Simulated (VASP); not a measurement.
## TePb: relaxation of the atoms with PBEsol

TePb:

```
Pb Te
1.0
    -0.02621    3.21593    3.22223
     3.21593   -0.02621    3.22223
     3.18972    3.18972    0.00000
Pb Te
1 1
Direct
  0.00000 0.00000 0.00000
  0.50000 0.50000 0.50000
```

This cell differs from its parent crystal: strained cell.

* Program: VASP 6.6.1
* Task: relaxation of the atoms
* Functional: PBEsol
* Potentials or basis: VASP PAW PBE potentials, release 64 (Pb_d, Te)
* Cutoff: 450 eV
* k mesh: 6 × 6 × 6
* Occupations: gaussian, width 0.02 eV
* Spin: no spin polarisation
* Dipole correction: no
* Further INCAR settings: ALGO = Normal; EDIFF = 1e-07; IBRION = 2; EDIFFG = -0.002; NSW = 60

* Pressure after relaxing: 0.2 GPa
* Band gap on the k mesh: 0.56 eV (least direct gap 0.64 eV)

Stress tensor (GPa, compression positive):
```
0.25 0.24 0.00
0.24 0.25 0.00
0.00 0.00 0.01
```

Final structure:
```yaml
crystal:
  lattice:
    - [-0.02621, 3.21593, 3.22223]
    - [3.21593, -0.02621, 3.22223]
    - [3.18972, 3.18972, 0.00000]
  atoms:
    - { symbol: Pb, position: [0.00000, 0.00000, 0.00000] }
    - { symbol: Te, position: [0.50000, 0.50000, 0.50000] }
```

Levels at points of the mesh, in eV from the valence-band top:
| k point | band 8 | band 9 | band 10 | band 11 | band 12 | band 13 |
| --- | --- | --- | --- | --- | --- | --- |
| (0.00, 0.00, 0.00) | -1.50 | -1.41 | -1.35 | 4.00 | 4.02 | 4.07 |
| (0.50, 0.00, 0.00) | -0.95 | -0.90 | 0.00 | 0.64 | 1.19 | 1.24 |
| (0.50, 0.50, 0.00) | -4.66 | -2.99 | -2.83 | 3.12 | 5.44 | 5.50 |
| (0.00, 0.00, 0.50) | -0.99 | -0.96 | -0.08 | 0.56 | 1.12 | 1.16 |
| (0.50, 0.00, 0.50) | -4.66 | -2.93 | -2.91 | 3.12 | 5.44 | 5.48 |

It took 30 s on 1 thread of Oxide Virtual Turin-like Processor (shared host), peak memory 0.16 GiB.

Caveat: the cell differs from its parent crystal (strained cell); the PAW data sets were made with another functional, which shifts forces and pressure a little; spin-orbit coupling is left out, which moves the levels of the heavy elements. A k mesh can miss the band edges.
